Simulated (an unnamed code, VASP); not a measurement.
**WS2: VASP beside the unnamed code**

```xyz
6
Lattice="3.1304 0.0000 0.0000 -1.5652 2.7110 0.0000 0.0000 0.0000 12.7259" Properties=species:S:1:pos:R:3 pbc="T T T"
W     0.0000    1.8074    3.1815
W     1.5652    0.9037    9.5444
S     0.0000    1.8074    7.9710
S     1.5652    0.9037    1.6081
S     0.0000    1.8074   11.1178
S     1.5652    0.9037    4.7549
```

Change from the starting cell: film at in-plane strain -0.005.

Alike in both runs: task single point; functional PBEsol; k mesh 8 × 8 × 2; no spin polarisation.

|  | VASP | unnamed code |
| --- | --- | --- |
| version | VASP 6.6.1 | unnamed code |
| potentials or method | VASP PAW PBE potentials, release 64 (W_sv, S), cutoff 500 eV | all-electron LAPW, scalar-relativistic |
| occupations | gaussian, width 0.01 eV | fixed |

```tsv
	VASP	unnamed code	unnamed code less VASP
gap on the k mesh at the Fermi level (eV)	1.30	1.28	-0.012
pressure (GPa)	1.1	1.0	-0.08
traceless stress, the component that is largest in VASP (GPa)	-0.97	-1.01	-0.045
rms of the force components (eV/Å)	0.010	0.000	-0.0097
```

VASP's potentials were made for PBE, not for PBEsol. Atom by atom the forces differ by 0.010 eV/Å (rms over components). The unnamed code ran all-electron here, and VASP with PAW potentials.

Spin-orbit coupling is off throughout.

Run times:

- unnamed code: 81 s of wall time on 1 thread of an Intel Xeon Platinum 8488C (Sapphire Rapids), started by `dft run input.yaml --threads 1 --pin off --max-ram 3072MiB --backend cpu --events-out ev --progress --plain --runs-dir out`.

Each run was timed once on a host shared with other jobs, which can slow it. A time includes anything else that the run computed. The unnamed code was a development build. These times show the scale of the cost.
